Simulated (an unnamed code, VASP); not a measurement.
## One calculation of Li16H, two programs

```
Li H
1.0
     6.98000    0.00000    0.00000
     0.00000    6.98000    0.00000
     0.00000    0.00000    6.98000
Li H
16 1
Direct
  0.00020 0.00350 0.02290
  0.49957 0.99286 0.00837
  0.00087 0.48013 0.98447
  0.00008 0.00359 0.47801
  0.26746 0.26991 0.25034
  0.50036 0.51379 0.98936
  0.49953 0.99277 0.49226
  0.73538 0.26979 0.25034
  0.00087 0.48009 0.51667
  0.22862 0.74639 0.24998
  0.26145 0.23538 0.75012
  0.50034 0.51419 0.51114
  0.77363 0.74658 0.25009
  0.73985 0.23636 0.75014
  0.24263 0.75728 0.74977
  0.75897 0.75706 0.74982
  0.00016 0.87494 0.25009
```

Alike in both runs: functional PBE; k mesh 3 × 3 × 3; occupations fermi-dirac, width 0.05 eV; no spin polarisation.

The unnamed code relaxed the structure, and its values are those at the end. VASP's run is a single point on that final structure, the one shown.

|  | VASP | unnamed code |
| --- | --- | --- |
| version | VASP 6.6.1 | unnamed code |
| potentials or method | VASP PAW PBE potentials, release 64 (Li_sv, H) | scalar-relativistic, plane waves, PAW |
| plane-wave cutoff (eV) | 520 | 420 |
| valence electrons in the cell | 49 | 49 |

|  | VASP | unnamed code | unnamed code less VASP |
| --- | --- | --- | --- |
| rms of the force components (eV/Å) | 0.007 | 0.007 | -0.0001 |

The functional is the same, so the differences come from potentials, cutoffs and numerics.

Noted on VASP's run: the cutoff is under 1.25 times that of the potentials, so the pressure is a little rough.

Time and hardware:

|  | unnamed code | VASP |
| --- | --- | --- |
| wall time | 39 s | not given |
| run on | 2 threads | 1 core |
| processor | Intel Xeon 6975P-C (Granite Rapids) | Intel Xeon 6975P-C (Granite Rapids) |
| launch command | `dft run input.yaml --threads 2 --pin off --max-ram 5120MiB --backend cpu --events-out ev --progress --plain --runs-dir out` | `mpirun -np 1 vasp_std > vasp.out` |

Each time is that of a single run on a host shared with other jobs, which can slow it. The unnamed code's time covers its whole relaxation, of 8 steps. The unnamed code was a development build. These times show the scale of the cost.
